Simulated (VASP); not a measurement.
# C (P6_3/mmc) in VASP: notebook

Runs on C. Level: r2SCAN. Tasks: single point.

Everything below comes from runs of VASP 6.6.1. Logs are shortened: lines on timing, memory, paths and dates and some standing lists are left out, and cuts for length are marked.

## (1) The cell of the first run

Symmetry: P6_3/mmc, No. 194, hexagonal system. The conventional cell has a = 2.456 Å, b = 2.456 Å, c = 6.768 Å, α = 90.00°, β = 90.00°, γ = 120.00°. C (site symmetry -6m2) has 3 C at 1.42 Å within 1.9 Å. C (site symmetry -6m2) has 3 C at 1.42 Å within 1.9 Å.

## (2) Single point, r2SCAN (strain -0.0400 x Voigt [0, 0, 1, 0, 0, 0])

Input file POSCAR:

```
C
1.0
    2.4558907252      0.0000000000      0.0000000000
   -1.2279453626      2.1268637570      0.0000000000
    0.0000000000      0.0000000000      6.7677941601
C
4
Direct
    0.0000000000      0.0000000000      0.0025000000
    0.0000000000      0.0000000000      0.5025000000
    0.3333333333      0.6666666667      0.0025000000
    0.6666666667      0.3333333333      0.5025000000
```

Input file INCAR.step1:

```
  PREC = Accurate
  ENCUT = 520
  ISMEAR = 0
  SIGMA = 0.15
  LREAL = F
  LASPH = T
  NELM = 100
  NBANDS = 16
  GGA = PE
  ALGO = Normal
  EDIFF = 1E-4
  LWAVE = T
  LCHARG = F
```

Input file INCAR.step2:

```
  PREC = Accurate
  ENCUT = 520
  EDIFF = 1E-6
  ISMEAR = 0
  SIGMA = 0.15
  LREAL = F
  LASPH = T
  NELM = 100
  ALGO = Normal
  ISIF = 2
  LWAVE = F
  LCHARG = T
  METAGGA = R2SCAN
  LMIXTAU = T
  LELF = T
  LVHAR = T
  NBANDS = 16
  ISTART = 1
```

Input file KPOINTS:

```
Automatic mesh
0
Gamma
  24 24 8
```

Potentials or basis: VASP PAW PBE potentials, release 64 (C).

The run is started by

```
> cat potpaw_PBE.64/C/POTCAR > POTCAR
> cp INCAR.step1 INCAR
> mpirun -np 1 vasp_std > vasp.out
> cp INCAR.step2 INCAR
> mpirun -np 1 vasp_std > vasp.out
```

OUTCAR:

```text
PREC = Accurate
   ENCUT = 520
   EDIFF = 1E-6
   ISMEAR = 0
   LREAL = F
   LASPH = T
   NELM = 100
   ISIF = 2
   METAGGA = R2SCAN
   ISTART = 1

 ion  position               nearest neighbor table
   1  0.000  0.000  0.002-   3 1.42   3 1.42   3 1.42
   2  0.000  0.000  0.502-   4 1.42   4 1.42   4 1.42
   3  0.333  0.667  0.002-   1 1.42   1 1.42   1 1.42
   4  0.667  0.333  0.502-   2 1.42   2 1.42   2 1.42

  LATTYP: Found a hexagonal cell.
 ALAT       =     2.4558907252
 C/A-ratio  =     2.7557391258

  Lattice vectors:

 A1 = (   2.4558907252,   0.0000000000,   0.0000000000)
 A2 = (  -1.2279453626,   2.1268637570,   0.0000000000)
 A3 = (   0.0000000000,   0.0000000000,   6.7677941601)

Analysis of symmetry for initial positions (statically):
=====================================================================
 Subroutine PRICEL returns:
 Original cell was already a primitive cell.

 Routine SETGRP: Setting up the symmetry group for a
 hexagonal supercell.

 Subroutine GETGRP returns: Found 24 space group operations
 (whereof  6 operations were pure point group operations)
 out of a pool of 24 trial point group operations.

The static configuration has the point symmetry C_3v.
 The point group associated with its full space group is D_6h.

Analysis of symmetry for dynamics (positions and initial velocities):
=====================================================================
 Subroutine PRICEL returns:
 Original cell was already a primitive cell.

 Routine SETGRP: Setting up the symmetry group for a
 hexagonal supercell.

 Subroutine GETGRP returns: Found 24 space group operations
 (whereof  6 operations were pure point group operations)
 out of a pool of 24 trial point group operations.

The dynamic configuration has the point symmetry C_3v.
 The point group associated with its full space group is D_6h.

 Subroutine INISYM returns: Found 24 space group operations
 (whereof  6 operations are pure point group operations),
 and found     1 'primitive' translations

----------------------------------------------------------------------------------------

                                     Primitive cell

  volume of cell :      35.3505

  direct lattice vectors                    reciprocal lattice vectors
     2.455890725  0.000000000  0.000000000     0.407184241  0.235087931  0.000000000
    -1.227945363  2.126863757  0.000000000     0.000000000  0.470175862  0.000000000
     0.000000000  0.000000000  6.767794160     0.000000000  0.000000000  0.147758631

  length of vectors
     2.455890725  2.455890725  6.767794160     0.470175862  0.470175862  0.147758631

  position of ions in fractional coordinates (direct lattice)
     0.000000000  0.000000000  0.002500000
     0.000000000  0.000000000  0.502500000
     0.333333333  0.666666667  0.002500000
     0.666666667  0.333333333  0.502500000

  ion indices of the primitive-cell ions
   primitive index   ion index
                 1           1
                 2           2
                 3           3
                 4           4

----------------------------------------------------------------------------------------

 KPOINTS: Automatic mesh

Automatic generation of k-mesh.
 Grid dimensions read from file:
 generate k-points for:   24   24    8

 Generating k-lattice:

  Cartesian coordinates                     Fractional coordinates (reciprocal lattice)
     0.016966010  0.009795330  0.000000000     0.041666667  0.000000000  0.000000000
     0.000000000  0.019590661  0.000000000     0.000000000  0.041666667  0.000000000
     0.000000000  0.000000000  0.018469829     0.000000000  0.000000000  0.125000000

  Length of vectors
     0.019590661  0.019590661  0.018469829

  Shift w.r.t. Gamma in fractional coordinates (k-lattice)
     0.000000000  0.000000000  0.000000000

 Subroutine IBZKPT returns following result:
 ===========================================

 Found    305 irreducible k-points:

 Following reciprocal coordinates:
            Coordinates               Weight
  0.000000  0.000000  0.000000      1.000000
  0.041667  0.000000  0.000000      6.000000
  0.083333 -0.000000  0.000000      6.000000
  0.125000 -0.000000  0.000000      6.000000
  0.166667 -0.000000  0.000000      6.000000
  0.208333 -0.000000  0.000000      6.000000
[... 16 lines left out ...]
  0.416667  0.041667  0.000000     12.000000
  0.458333  0.041667  0.000000     12.000000
 [... further k-points ...]
   k-points           NKPTS =    305   k-points in BZ     NKDIM =    305   number of bands    NBANDS=     16
   number of dos      NEDOS =    301   number of ions     NIONS =      4
   total plane-waves  NPLWV =  16200
   dimension x,y,z NGX =    18 NGY =   18 NGZ =   50
   dimension x,y,z NGXF=    36 NGYF=   36 NGZF=  100
   ions per type =               4
   NGX,Y,Z   is equivalent  to a cutoff of  12.18, 12.18, 12.28 a.u.
   NGXF,Y,Z  is equivalent  to a cutoff of  24.37, 24.37, 24.56 a.u.
[... 36 lines left out ...]
   LHFCALC =     F    Hartree Fock is set to
   AEXX    =    0.0000 exact exchange contribution
   IVDW    =     0    specifies the selected vdW correction
   LEPSILON=     F    determine dielectric tensor
   LRPA    =     F    only Hartree local field effects (RPA)
 non-spin polarized calculation
 Gauss-broadening in eV      SIGMA  =   0.15
  energy-cutoff  :      520.00
  volume of cell :       35.35
 maximum number of plane-waves:       979
   NGX =  9   NGY =  9   NGZ = 25

 number of electron      15.9999996 magnetization

 Free energy of the ion-electron system (eV)
  ---------------------------------------------------
  ext. energy  EPLUGINS =         0.00000000
  ---------------------------------------------------
  free energy    TOTEN  =       -39.74751240 eV

  energy without entropy =      -39.74684572  energy(sigma->0) =      -39.74717906

 E-fermi :   4.6071     XC(G=0): -11.0831

 val. band max:        4.6058936850   @ k =   0.3333   0.3333   0.2500
 cond. band min:       4.6144790781   @ k =   0.3333   0.3333   0.5000
 fundamental gap:      0.0085853931
 Fermi energy:         4.6070793772

 k-point     1 :       0.0000    0.0000    0.0000
  band No.  band energies     occupation
      1     -16.3536      2.00000
      2     -16.0760      2.00000
      3      -4.3934      2.00000
      4      -2.4635      2.00000
      5       1.4101      2.00000
      6       1.4101      2.00000
[... 8 lines left out ...]
     15      17.0355      0.00000
     16      17.2523      0.00000

 k-point     2 :       0.0417    0.0000    0.0000
  band No.  band energies     occupation
      1     -16.3096      2.00000
      2     -16.0326      2.00000
      3      -4.3402      2.00000
      4      -2.4131      2.00000
      5       1.2244      2.00000
      6       1.2462      2.00000
[... 8 lines left out ...]
     15      16.8674      0.00000
     16      17.0942      0.00000

 k-point     3 :       0.0833   -0.0000    0.0000
  band No.  band energies     occupation
      1     -16.1777      2.00000
      2     -15.9028      2.00000
      3      -4.1807      2.00000
      4      -2.2624      2.00000
      5       0.6975      2.00000
      6       0.7297      2.00000
[... 8 lines left out ...]
     15      16.3808      0.00000
     16      16.6370      0.00000

 k-point     4 :       0.1250   -0.0000    0.0000
  band No.  band energies     occupation
      1     -15.9583      2.00000
      2     -15.6868      2.00000
      3      -3.9158      2.00000
      4      -2.0126      2.00000
      5      -0.0988      2.00000
      6      -0.0529      2.00000
[... 8 lines left out ...]
     15      15.8432      0.00000
     16      16.0003      0.00000
[... 324 lines left out ...]
 k-point    22 :       0.3750    0.0417    0.0000
  band No.  band energies     occupation
      1     -12.4577      2.00000
      2     -12.2412      2.00000
      3      -7.4085      2.00000
      4      -7.2628      2.00000
      5      -2.0998      2.00000
      6      -2.0452      2.00000
[... 8 lines left out ...]
     15      19.1581      0.00000
     16      21.3782      0.00000

 k-point    23 :       0.4167    0.0417    0.0000
  band No.  band energies     occupation
      1     -11.6580      2.00000
      2     -11.4593      2.00000
      3      -8.4587      2.00000
      4      -8.3053      2.00000
      5      -2.2726      2.00000
      6      -2.2172      2.00000
[... 8 lines left out ...]
     15      19.0381      0.00000
     16      20.8262      0.00000

 k-point    24 :       0.4583    0.0417    0.0000
  band No.  band energies     occupation
      1     -10.8980      2.00000
      2     -10.7481      2.00000
      3      -9.3092      2.00000
      4      -9.1848      2.00000
      5      -2.3598      2.00000
      6      -2.3040      2.00000
[... 8 lines left out ...]
     15      19.4000      0.00000
     16      20.4242      0.00000

 [... further k-points ...]

------------------------ aborting loop because EDIFF is reached ----------------------------------------

  FORCE on cell =-STRESS in cart. coord.  units (eV):
  Direction    XX          YY          ZZ          XY          YZ          ZX
  --------------------------------------------------------------------------------------
  -------------------------------------------------------------------------------------
  Total        0.2006849      0.2006849      0.2409058      0.0000000     -0.0000000      0.0000000
  in kB        9.0955589      9.0955589     10.9184741      0.0000000     -0.0000000      0.0000000
  external PRESSURE =       9.7031973 kB  Pullay stress =       0.0000000 kB

 VOLUME and BASIS-vectors are now :
 -----------------------------------------------------------------------------
  energy-cutoff  :      520.00
  volume of cell :       35.35
      direct lattice vectors                 reciprocal lattice vectors
     2.455890725  0.000000000  0.000000000     0.407184241  0.235087931  0.000000000
    -1.227945363  2.126863757  0.000000000     0.000000000  0.470175862  0.000000000
     0.000000000  0.000000000  6.767794160     0.000000000  0.000000000  0.147758631

 POSITION                                       TOTAL-FORCE (eV/Angst)
 -----------------------------------------------------------------------------------
      0.00000      0.00000      0.01692        -0.000000     -0.000000      0.000000
      0.00000      0.00000      3.40082         0.000000      0.000000      0.000000
     -0.00000      1.41791      0.01692         0.000000     -0.000000     -0.000000
      1.22795      0.70895      3.40082        -0.000000      0.000000     -0.000000
 -----------------------------------------------------------------------------------
    total drift:                               -0.000000     -0.000000     -0.000008

  FREE ENERGIE OF THE ION-ELECTRON SYSTEM (eV)
  ---------------------------------------------------
  free  energy   TOTEN  =       -39.7475123970 eV

  energy  without entropy=      -39.7468457240  energy(sigma->0) =      -39.74717906
```

Wall time 4.8 min (1 thread of Intel Xeon Platinum 8488C (Sapphire Rapids), shared host); peak memory 0.24 GiB.

Results:

| Item | Value |
| --- | --- |
| Free energy | -39.7475 eV |
| Pressure | 1.0 GPa |
| Band gap on the k mesh | zero (bands 8 and 9 overlap by 0.03 eV) |

Levels at points of the mesh, in eV from the Fermi level:
```tsv
k point	band 5	band 6	band 7	band 8	band 9	band 10	band 11	band 12
(0.00, 0.00, 0.00)	-3.20	-3.20	-3.18	-3.18	4.37	8.73	8.73	8.78
(0.50, 0.00, 0.00)	-6.83	-6.78	-2.92	-2.24	1.62	2.32	7.60	7.99
(0.00, 0.00, 0.50)	-3.19	-3.19	-3.19	-3.19	7.08	7.08	8.75	8.75
(0.50, 0.00, 0.50)	-6.80	-6.80	-2.52	-2.52	1.77	1.77	7.79	7.79
```

Caveat: the cell differs from its parent crystal (strain -0.0400 x Voigt [0, 0, 1, 0, 0, 0]); the PAW data sets were made with another functional, which shifts forces and pressure a little.

## (3) Single point, r2SCAN (strain -0.0300 x Voigt [0, 0, 1, 0, 0, 0])

POSCAR, as its differences from that of step 2:

```diff
@@ -4,3 +4,3 @@
    -1.2279453626      2.1268637570      0.0000000000
-    0.0000000000      0.0000000000      6.7677941601
+    0.0000000000      0.0000000000      6.8382920159
 C
```

Input file INCAR.step1:

```
SYSTEM = C
ALGO = Normal
EDIFF = 1E-4
ENCUT = 520
GGA = PE
ISMEAR = 0
LASPH = .True.
LCHARG = .False.
LREAL = .False.
LWAVE = .True.
NBANDS = 16
NELM = 100
PREC = Accurate
SIGMA = 0.15
```

Input file INCAR.step2:

```
SYSTEM = C
ALGO = Normal
EDIFF = 1E-7
ENCUT = 520
ISIF = 2
ISMEAR = 0
ISTART = 1
LASPH = .True.
LCHARG = .True.
LELF = .True.
LMIXTAU = .True.
LREAL = .False.
LVHAR = .True.
LWAVE = .False.
METAGGA = R2SCAN
NBANDS = 16
NELM = 100
PREC = Accurate
SIGMA = 0.15
```

Input file KPOINTS:

```
k-points
0
Gamma
  24 24 8
  0 0 0
```

Potentials or basis: VASP PAW PBE potentials, release 64 (C).

The run is started by

```
> cat potpaw_PBE.64/C/POTCAR > POTCAR
> cp INCAR.step1 INCAR
> mpirun -np 1 vasp_std > vasp.out
> cp INCAR.step2 INCAR
> mpirun -np 1 vasp_std > vasp.out
```

Run time: 6.1 min. Hardware: 1 thread of Intel Xeon Platinum 8488C (Sapphire Rapids), shared host; peak memory 0.24 GiB.

The run converged. Its results:

| Property | Result |
| --- | --- |
| Free energy | -39.7499 eV |
| Pressure | 0.9 GPa |
| Band gap on the k mesh | zero (bands 8 and 9 overlap by 0.02 eV) |

Stress tensor (GPa, compression positive):
```
0.94 0.00 0.00
0.00 0.94 0.00
0.00 0.00 0.74
```

Levels at points of the mesh, in eV from the Fermi level:
```csv
k point,band 4,band 5,band 6,band 7,band 8,band 9,band 10,band 11,band 12,band 13
"(0.00, 0.00, 0.00)",-7.13,-3.20,-3.20,-3.18,-3.18,4.28,8.73,8.73,8.77,8.77
"(0.50, 0.00, 0.00)",-14.03,-6.83,-6.78,-2.90,-2.25,1.61,2.29,7.61,7.97,11.66
"(0.00, 0.00, 0.50)",-8.13,-3.19,-3.19,-3.19,-3.19,6.90,6.90,8.75,8.75,8.75
"(0.50, 0.00, 0.50)",-14.07,-6.81,-6.81,-2.52,-2.52,1.77,1.77,7.79,7.79,13.05
```

Caveat: the cell differs from its parent crystal (strain -0.0300 x Voigt [0, 0, 1, 0, 0, 0]); the PAW data sets were made with another functional, which shifts forces and pressure a little.

## (4) Single point, r2SCAN (strain -0.0200 x Voigt [0, 0, 1, 0, 0, 0])

POSCAR, as its differences from that of step 3:

```diff
@@ -4,3 +4,3 @@
    -1.2279453626      2.1268637570      0.0000000000
-    0.0000000000      0.0000000000      6.8382920159
+    0.0000000000      0.0000000000      6.9087898717
 C
```

Input file INCAR.step1:

```
  ALGO = Normal
  EDIFF = 1E-4
  ENCUT = 520
  GGA = PE
  ISMEAR = 0
  LASPH = True
  LCHARG = False
  LREAL = False
  LWAVE = True
  NBANDS = 16
  NELM = 100
  PREC = Accurate
  SIGMA = 0.15
```

Input file INCAR.step2:

```
  ALGO = Normal
  EDIFF = 1E-6
  ENCUT = 520
  ISIF = 2
  ISMEAR = 0
  ISTART = 1
  LASPH = True
  LCHARG = True
  LELF = True
  LMIXTAU = True
  LREAL = False
  LVHAR = True
  LWAVE = False
  METAGGA = R2SCAN
  NBANDS = 16
  NELM = 100
  PREC = Accurate
  SIGMA = 0.15
```

Input file KPOINTS:

```
k-points
0
Gamma
  24 24 8
```

The run is started by

```
> cat potpaw_PBE.64/C/POTCAR > POTCAR
> cp INCAR.step1 INCAR
> mpirun -np 1 vasp_std > vasp.out
> cp INCAR.step2 INCAR
> mpirun -np 1 vasp_std > vasp.out
```

It took 5.5 min on 1 thread of Intel Xeon Platinum 8488C (Sapphire Rapids), shared host; peak memory 0.24 GiB.

Results (log left out):

| Item | Value |
| --- | --- |
| Free energy | -39.7515 eV |
| Pressure | 0.8 GPa |
| Band gap on the k mesh | zero (bands 8 and 9 overlap by 0.02 eV) |

Stress tensor (GPa, compression positive):
```
0.96 0.00 0.00
0.00 0.96 0.00
0.00 0.00 0.42
```

Levels at points of the mesh, in eV from the Fermi level:
```csv
k point,band 5,band 6,band 7,band 8,band 9,band 10,band 11,band 12
"(0.00, 0.00, 0.00)",-3.20,-3.20,-3.19,-3.19,4.18,8.73,8.73,8.77
"(0.50, 0.00, 0.00)",-6.83,-6.79,-2.88,-2.27,1.61,2.26,7.62,7.95
"(0.00, 0.00, 0.50)",-3.20,-3.20,-3.20,-3.20,6.73,6.73,8.75,8.75
"(0.50, 0.00, 0.50)",-6.81,-6.81,-2.53,-2.53,1.77,1.77,7.78,7.78
```

Caveat: the cell differs from its parent crystal (strain -0.0200 x Voigt [0, 0, 1, 0, 0, 0]); the PAW data sets were made with another functional, which shifts forces and pressure a little.

## (5) Single point, r2SCAN (strain -0.0100 x Voigt [0, 0, 1, 0, 0, 0])

POSCAR, as its differences from that of step 4:

```diff
@@ -4,3 +4,3 @@
    -1.2279453626      2.1268637570      0.0000000000
-    0.0000000000      0.0000000000      6.9087898717
+    0.0000000000      0.0000000000      6.9792877276
 C
```

Input file INCAR.step1:

```
SYSTEM = C
ALGO = Normal
EDIFF = 1E-4
ENCUT = 520
GGA = PE
ISMEAR = 0
LASPH = .TRUE.
LCHARG = .FALSE.
LREAL = .FALSE.
LWAVE = .TRUE.
NBANDS = 16
NELM = 80
PREC = Accurate
SIGMA = 0.15
```

Input file INCAR.step2:

```
SYSTEM = C
ALGO = Normal
EDIFF = 1E-6
ENCUT = 520
ISIF = 2
ISMEAR = 0
ISTART = 1
LASPH = .TRUE.
LCHARG = .FALSE.
LMIXTAU = .TRUE.
LREAL = .FALSE.
LWAVE = .FALSE.
METAGGA = R2SCAN
NBANDS = 16
NELM = 80
PREC = Accurate
SIGMA = 0.15
```

Input file KPOINTS:

```
k-points
0
G
  24 24 8
  0 0 0
```

The run is started by

```
> cat potpaw_PBE.64/C/POTCAR > POTCAR
> cp INCAR.step1 INCAR
> mpirun -np 1 vasp_std > vasp.out
> cp INCAR.step2 INCAR
> mpirun -np 1 vasp_std > vasp.out
```

Wall time 6.3 min (1 thread of Intel Xeon Platinum 8488C (Sapphire Rapids), shared host); peak memory 0.24 GiB.

It converged, with:

- Free energy: -39.7524 eV
- Pressure: 0.7 GPa
- Band gap on the k mesh: zero (bands 8 and 9 overlap by 0.02 eV)

Stress tensor (GPa, compression positive):
```
0.98 0.00 0.00
0.00 0.98 0.00
0.00 0.00 0.14
```

Levels at points of the mesh, in eV from the Fermi level:
```
           k point  band 5  band 6  band 7  band 8  band 9  band 10  band 11  band 12
(0.00, 0.00, 0.00)   -3.21   -3.21   -3.19   -3.19    4.10     8.72     8.72     8.76
(0.50, 0.00, 0.00)   -6.83   -6.80   -2.86   -2.28    1.61     2.24     7.63     7.94
(0.00, 0.00, 0.50)   -3.20   -3.20   -3.20   -3.20    6.56     6.56     8.74     8.74
(0.50, 0.00, 0.50)   -6.82   -6.82   -2.53   -2.53    1.77     1.77     7.78     7.78
```

Caveat: the cell differs from its parent crystal (strain -0.0100 x Voigt [0, 0, 1, 0, 0, 0]); the PAW data sets were made with another functional, which shifts forces and pressure a little.

## (6) The runs side by side

| cell | gap on the mesh (eV) | pressure (GPa) |
| --- | --- | --- |
| a = 2.456, b = 2.456, c = 6.768 Å, angles 90.0, 90.0, 120.0°, 4 atoms | none | 1.0 |
| a = 2.456, b = 2.456, c = 6.838 Å, angles 90.0, 90.0, 120.0°, 4 atoms | none | 0.9 |
| a = 2.456, b = 2.456, c = 6.909 Å, angles 90.0, 90.0, 120.0°, 4 atoms | none | 0.8 |
| a = 2.456, b = 2.456, c = 6.979 Å, angles 90.0, 90.0, 120.0°, 4 atoms | none | 0.7 |

Alike in all rows: task single point; level r2SCAN; potentials or basis VASP PAW PBE potentials, release 64 (C); no spin polarisation; k mesh 24 × 24 × 8; cutoff (eV) 520; smearing gaussian 0.15 eV.

Caveats: the PAW data sets were made with another functional, which shifts forces and pressure a little.

Total energies depend on the potentials used, so only differences within one code and one set of settings carry meaning.
